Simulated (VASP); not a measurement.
**Ni: single point with LDA**

Crystal: Ni.

```xyz
1
Lattice="0.0000 1.7457 1.7457 1.7457 0.0000 1.7457 1.7457 1.7457 0.0000" Properties=species:S:1:pos:R:3 pbc="T T T"
Ni    0.0000    0.0000    0.0000
```

```
Program             : VASP 6.6.1
Task                : single point
Functional          : LDA
Potentials or basis : VASP PAW LDA potentials, release 64 (Ni)
Cutoff              : 520 eV
k mesh              : 24 × 24 × 24
Occupations         : gaussian, width 0.15 eV
Spin                : collinear spin, ferromagnetic start
Starting moments    : [0.625] μB
Fixed moment        : 0.625 μB
```

```json
{
 "Pressure": "-12.7 GPa",
 "Net moment": "0.62 μB per cell",
 "Site moments": "Ni +0.63 μB",
 "Valence electrons inside the program's atomic spheres": "Ni 9.36"
}
```

Wall time 120 s on 1 thread of Oxide Virtual Turin-like Processor, on a shared host, peak memory 0.16 GiB.

Caveat: the cell stands under tension; the total moment is fixed, so each spin has its own Fermi level and the state may be an excited one.
